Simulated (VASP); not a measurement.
# Al3Ni3F in VASP: single point with PBEsol

Aim: the single point of Al3Ni3F with PBEsol.

All numbers are computed with VASP 6.6.1; they aren't measurements. Logs are shortened: lines on timing, memory, paths and dates and some standing lists are left out, and cuts for length are marked.

### Step 1. The cell of the first run

The cell holds a slab with vacuum, 7 atoms: a = 2.862 Å, b = 2.862 Å, c = 26.155 Å, α = 90.00°, β = 90.00°, γ = 90.00°.

### Step 2. Single point, PBEsol

Contents of INCAR:

```
PREC = Accurate ; ENCUT = 520
EDIFF = 1E-6 ; ISMEAR = 0
SIGMA = 0.1 ; LREAL = F
LASPH = T ; NELM = 60
ALGO = Normal ; ISIF = 2
LWAVE = F ; LCHARG = F
LDIPOL = T ; IDIPOL = 3
DIPOL = 0.5 0.5 0.488 ; GGA = PS
NBANDS = 32
```

Contents of KPOINTS:

```
regular mesh
0
Gamma
  10 10 1
```

Contents of POSCAR:

```
Al3Ni3F
1.0
    2.8621655562      0.0000000000      0.0000000000
    0.0000000000      2.8621655562      0.0000000000
    0.0000000000      0.0000000000     26.1554138905
Ni Al F
3 3 1
Direct
    0.5000000000      0.5000000000      0.3249805198
    0.5000000000      0.5000000000      0.4344097021
    0.5000000000      0.5000000000      0.5421711610
    0.0000000000      0.0000000000      0.3796951109
    0.0000000000      0.0000000000      0.4879740466
    0.0000000000      0.0000000000      0.5988168731
    0.0000000000      0.5000000000      0.6465158143
```

Potentials or basis: VASP PAW PBE potentials, release 64 (Ni, Al, F).

Command:

```
$ cat potpaw_PBE.64/Ni/POTCAR potpaw_PBE.64/Al/POTCAR potpaw_PBE.64/F/POTCAR > POTCAR
$ mpirun -np 1 vasp_std > vasp.out
```

OUTCAR:

```text
PREC = Accurate
   ENCUT = 520
   EDIFF = 1E-6
   ISMEAR = 0
   LREAL = F
   LASPH = T
   NELM = 60
   ISIF = 2
   GGA = PS

 ion  position               nearest neighbor table
   1  0.500  0.500  0.325-   4 2.48   4 2.48   4 2.48   4 2.48   2 2.86
   2  0.500  0.500  0.434-   5 2.46   5 2.46   5 2.46   5 2.46   4 2.48   4 2.48   4 2.48   4 2.48
                             3 2.82   1 2.86
   3  0.500  0.500  0.542-   5 2.47   5 2.47   5 2.47   5 2.47   6 2.51   6 2.51   6 2.51   6 2.51
                             2 2.82
   4  0.000  0.000  0.380-   1 2.48   1 2.48   1 2.48   1 2.48   2 2.48   2 2.48   2 2.48   2 2.48
                             5 2.83
   5  0.000  0.000  0.488-   2 2.46   2 2.46   2 2.46   2 2.46   3 2.47   3 2.47   3 2.47   3 2.47
                             4 2.83   6 2.90
   6  0.000  0.000  0.599-   7 1.90   7 1.90   3 2.51   3 2.51   3 2.51   3 2.51   5 2.90
   7  0.000  0.500  0.647-   6 1.90   6 1.90

  LATTYP: Found a simple tetragonal cell.
 ALAT       =     2.8621655562
 C/A-ratio  =     9.1383301828

  Lattice vectors:

 A1 = (   2.8621655562,   0.0000000000,   0.0000000000)
 A2 = (   0.0000000000,   2.8621655562,   0.0000000000)
 A3 = (   0.0000000000,   0.0000000000,  26.1554138905)

Analysis of symmetry for initial positions (statically):
=====================================================================
 Subroutine PRICEL returns:
 Original cell was already a primitive cell.

 Routine SETGRP: Setting up the symmetry group for a
 simple tetragonal supercell.

 Subroutine GETGRP returns: Found  4 space group operations
 (whereof  4 operations were pure point group operations)
 out of a pool of 16 trial point group operations.

The static configuration has the point symmetry C_2v.

Analysis of symmetry for dynamics (positions and initial velocities):
=====================================================================
 Subroutine PRICEL returns:
 Original cell was already a primitive cell.

 Routine SETGRP: Setting up the symmetry group for a
 simple tetragonal supercell.

 Subroutine GETGRP returns: Found  4 space group operations
 (whereof  4 operations were pure point group operations)
 out of a pool of 16 trial point group operations.

The dynamic configuration has the point symmetry C_2v.

 Subroutine INISYM returns: Found  4 space group operations
 (whereof  4 operations are pure point group operations),
 and found     1 'primitive' translations

----------------------------------------------------------------------------------------

                                     Primitive cell

  volume of cell :     214.2649

  direct lattice vectors                    reciprocal lattice vectors
     2.862165556  0.000000000  0.000000000     0.349385799  0.000000000  0.000000000
     0.000000000  2.862165556  0.000000000     0.000000000  0.349385799  0.000000000
     0.000000000  0.000000000 26.155413891     0.000000000  0.000000000  0.038233002

  length of vectors
     2.862165556  2.862165556 26.155413891     0.349385799  0.349385799  0.038233002

  position of ions in fractional coordinates (direct lattice)
     0.500000000  0.500000000  0.324980520
     0.500000000  0.500000000  0.434409702
     0.500000000  0.500000000  0.542171161
     0.000000000  0.000000000  0.379695111
     0.000000000  0.000000000  0.487974047
     0.000000000  0.000000000  0.598816873
     0.000000000  0.500000000  0.646515814

  ion indices of the primitive-cell ions
   primitive index   ion index
                 1           1
                 2           2
                 3           3
                 4           4
                 5           5
                 6           6
                 7           7

----------------------------------------------------------------------------------------

 KPOINTS: regular mesh

Automatic generation of k-mesh.
 Grid dimensions read from file:
 generate k-points for:   10   10    1

 Generating k-lattice:

  Cartesian coordinates                     Fractional coordinates (reciprocal lattice)
     0.034938580  0.000000000  0.000000000     0.100000000  0.000000000  0.000000000
     0.000000000  0.034938580  0.000000000     0.000000000  0.100000000  0.000000000
     0.000000000  0.000000000  0.038233002     0.000000000  0.000000000  1.000000000

  Length of vectors
     0.034938580  0.034938580  0.038233002

  Shift w.r.t. Gamma in fractional coordinates (k-lattice)
     0.000000000  0.000000000  0.000000000

 Subroutine IBZKPT returns following result:
 ===========================================

 Found     36 irreducible k-points:

 Following reciprocal coordinates:
            Coordinates               Weight
  0.000000  0.000000  0.000000      1.000000
  0.100000  0.000000  0.000000      2.000000
  0.000000  0.100000  0.000000      2.000000
  0.200000  0.000000  0.000000      2.000000
  0.000000  0.200000  0.000000      2.000000
  0.300000  0.000000  0.000000      2.000000
[... 16 lines left out ...]
 -0.200000  0.300000  0.000000      4.000000
  0.400000  0.200000  0.000000      4.000000
 [... further k-points ...]
   k-points           NKPTS =     36   k-points in BZ     NKDIM =     36   number of bands    NBANDS=     32
   number of dos      NEDOS =    301   number of ions     NIONS =      7
   total plane-waves  NPLWV = 112896
   dimension x,y,z NGX =    24 NGY =   24 NGZ =  196
   dimension x,y,z NGXF=    48 NGYF=   48 NGZF=  392
   ions per type =               3   3   1
   NGX,Y,Z   is equivalent  to a cutoff of  13.94, 13.94, 12.46 a.u.
   NGXF,Y,Z  is equivalent  to a cutoff of  27.88, 27.88, 24.92 a.u.
 SYSTEM =  unknown system
   PREC   = accura    normal or accurate (medium, high low for compatibility)
   ISTART =      0    job   : 0-new  1-cont  2-samecut
   ICHARG =      2    charge: 1-file 2-atom 10-const
   ISPIN  =      1    spin polarized calculation?
   LNONCOLLINEAR =      F non collinear calculations
   LSORBIT =      F    spin-orbit coupling
   LASPH  =      T    aspherical Exc in radial PAW
   ENCUT  =  520.0 eV  38.22 Ry    6.18 a.u.   5.32  5.32 48.63*2*pi/ulx,y,z
   NELM   =     60;   NELMIN=  2; NELMDL= -5     # of ELM steps
   EDIFF  = 0.1E-05   stopping-criterion for ELM
   LREAL  =      F    real-space projection
   EDIFFG = 0.1E-04   stopping-criterion for IOM
   NSW    =      0    number of steps for IOM
   IBRION =     -1    ionic relax: 0-MD 1-quasi-New 2-CG
   NFREE  =      0    steps in history (QN), initial steepest desc. (CG)
   ISIF   =      2    stress and relaxation
   ISYM   =      2    0-nonsym 1-usesym 2-fastsym
   POTIM  = 0.5000    time-step for ionic-motion
   TEBEG  =    0.0;   TEEND  =   0.0 temperature during run
   PSTRESS=    0.0 pullay stress
   NELECT =      46.0000    total number of electrons
   NUPDOWN=      -1.0000    fix difference up-down
   EMIN   =  10.00;   EMAX   =-10.00  energy-range for DOS
   EFERMI =   0.00;   METHOD = LEGACY
   ISMEAR =     0;   SIGMA  =   0.10  broadening in eV -4-tet -1-fermi 0-gaus
   EFERMI_NEDOS =   21; number of points for ismear=-14 and -15
   IALGO  =     38    algorithm
   IMIX   =      4    mixing-type and parameters
     AMIX     =   0.40;   BMIX     =  1.00
     AMIX_MAG =   1.60;   BMIX_MAG =  1.00
  volume/ion in A,a.u.               =      30.61       206.56
  Fermi-wavevector in a.u.,A,eV,Ry     =   0.980266  1.852433 13.074118  0.960921
  Thomas-Fermi vector in A             =   2.111182
   LORBIT       =      0    0 simple, 1 ext, 2 COOP (PROOUT), +10 PAW based schemes
   GGA     = PS    functional components
   LHFCALC =     F    Hartree Fock is set to
   AEXX    =    0.0000 exact exchange contribution
   IVDW    =     0    specifies the selected vdW correction
   LEPSILON=     F    determine dielectric tensor
   LRPA    =     F    only Hartree local field effects (RPA)
 non-spin polarized calculation
 Gauss-broadening in eV      SIGMA  =   0.10
  energy-cutoff  :      520.00
  volume of cell :      214.26
 maximum number of plane-waves:      5817
 NGX is ok and might be reduce to    24
   NGX = 11   NGY = 11   NGZ = 97

 dipolmoment           0.000000      0.000000     -0.002197 electrons x Angstroem

 number of electron      46.0000032 magnetization

 dipolmoment           0.000000      0.000000      0.015817 electrons x Angstroem

 Free energy of the ion-electron system (eV)
  ---------------------------------------------------
  ext. energy  EPLUGINS =         0.00000000
  ---------------------------------------------------
  free energy    TOTEN  =       -38.60002812 eV

  energy without entropy =      -38.58677337  energy(sigma->0) =      -38.59340074

 E-fermi :   0.4091     XC(G=0):  -5.1313

 val. band max:        0.4019318068   @ k =   0.5000   0.5000   0.0000
 cond. band min:       0.4325212571   @ k =   0.5000   0.4000   0.0000
 fundamental gap:      0.0305894503
 Fermi energy:         0.4091294720

 k-point     1 :       0.0000    0.0000    0.0000
  band No.  band energies     occupation
      1     -25.0850      2.00000
      2     -10.4504      2.00000
      3      -9.1761      2.00000
      4      -7.6764      2.00000
      5      -6.4400      2.00000
      6      -5.9513      2.00000
[... 24 lines left out ...]
     31       6.5143      0.00000
     32       6.8349      0.00000

 k-point     2 :       0.1000    0.0000    0.0000
  band No.  band energies     occupation
      1     -25.0653      2.00000
      2     -10.2691      2.00000
      3      -9.0199      2.00000
      4      -7.5709      2.00000
      5      -6.4244      2.00000
      6      -5.8380      2.00000
[... 24 lines left out ...]
     31       6.3846      0.00000
     32       6.7526      0.00000
[... 733 lines left out ...]
     31       6.4681      0.00000
     32       7.0174      0.00000

 k-point    24 :       0.4000    0.2000    0.0000
  band No.  band energies     occupation
      1     -24.8096      2.00000
      2      -7.5120      2.00000
      3      -6.9160      2.00000
      4      -6.7737      2.00000
      5      -6.7451      2.00000
      6      -5.5157      2.00000
[... 24 lines left out ...]
     31       6.7125      0.00000
     32       7.3209      0.00000

 [... further k-points ...]

------------------------ aborting loop because EDIFF is reached ----------------------------------------

 vacuum level on the upper side and lower side of the slab       (xc-potential included)        -0.097        -0.468

  FORCE on cell =-STRESS in cart. coord.  units (eV):
  Direction    XX          YY          ZZ          XY          YZ          ZX
  --------------------------------------------------------------------------------------
  -------------------------------------------------------------------------------------
  Total       -1.2173095     -5.2506889     -0.5946680      0.0000000      0.0000000      0.0000000
  in kB       -9.1024960    -39.2623031     -4.4466611      0.0000000      0.0000000      0.0000000
  external PRESSURE =     -17.6038200 kB  Pullay stress =       0.0000000 kB

 VOLUME and BASIS-vectors are now :
 -----------------------------------------------------------------------------
  energy-cutoff  :      520.00
  volume of cell :      214.26
      direct lattice vectors                 reciprocal lattice vectors
     2.862165556  0.000000000  0.000000000     0.349385799  0.000000000  0.000000000
     0.000000000  2.862165556  0.000000000     0.000000000  0.349385799  0.000000000
     0.000000000  0.000000000 26.155413891     0.000000000  0.000000000  0.038233002

 POSITION                                       TOTAL-FORCE (eV/Angst)
 -----------------------------------------------------------------------------------
      1.43108      1.43108      8.50000         0.000000      0.000000      0.737887
      1.43108      1.43108     11.36217         0.000000      0.000000      0.340569
      1.43108      1.43108     14.18071         0.000000      0.000000      0.011798
      0.00000      0.00000      9.93108         0.000000      0.000000     -1.082351
      0.00000      0.00000     12.76316         0.000000      0.000000     -0.001128
      0.00000      0.00000     15.66230         0.000000      0.000000     -0.018063
      0.00000      1.43108     16.90989         0.000000      0.000000      0.011288
 -----------------------------------------------------------------------------------
    total drift:                                0.000000     -0.000000      0.001304

  FREE ENERGIE OF THE ION-ELECTRON SYSTEM (eV)
  ---------------------------------------------------
  free  energy   TOTEN  =       -38.6000281165 eV

  energy  without entropy=      -38.5867733656  energy(sigma->0) =      -38.59340074

 vacuum level on the upper side and lower side of the slab         5.238         4.882
```

It took 13 min on 1 thread of Intel Xeon 8259CL, shared host; peak memory 0.47 GiB.

What came out:

* Free energy: -38.6000 eV
* Largest force: 1.082 eV/Å
* Band gap on the k mesh: zero (band 23 reaches 0.96 eV, above the bottom of band 24 at -0.29 eV)

Forces on the atoms (eV/Å):
```
Ni   0.000  0.000  0.738
Ni   0.000  0.000  0.341
Ni   0.000  0.000  0.012
Al   0.000  0.000 -1.082
Al   0.000  0.000 -0.001
Al   0.000  0.000 -0.018
F    0.000  0.000  0.011
```

Levels at points of the mesh, in eV from the Fermi level:
| k point | band 20 | band 21 | band 22 | band 23 | band 24 | band 25 | band 26 | band 27 |
| --- | --- | --- | --- | --- | --- | --- | --- | --- |
| (0.00, 0.00, 0.00) | -0.87 | -0.86 | -0.67 | -0.53 | 0.36 | 2.16 | 3.81 | 4.80 |
| (0.50, 0.00, 0.00) | -1.07 | -0.80 | -0.76 | -0.74 | -0.69 | -0.19 | 2.16 | 3.16 |
| (0.00, 0.50, 0.00) | -1.07 | -0.76 | -0.75 | -0.74 | -0.40 | -0.17 | 2.09 | 2.26 |
| (0.50, 0.50, 0.00) | -0.84 | -0.15 | -0.01 | 0.37 | 1.55 | 2.10 | 2.28 | 2.57 |

Caveat: the PAW data sets were made with another functional, which shifts forces and pressure a little; the run has no spin polarisation.
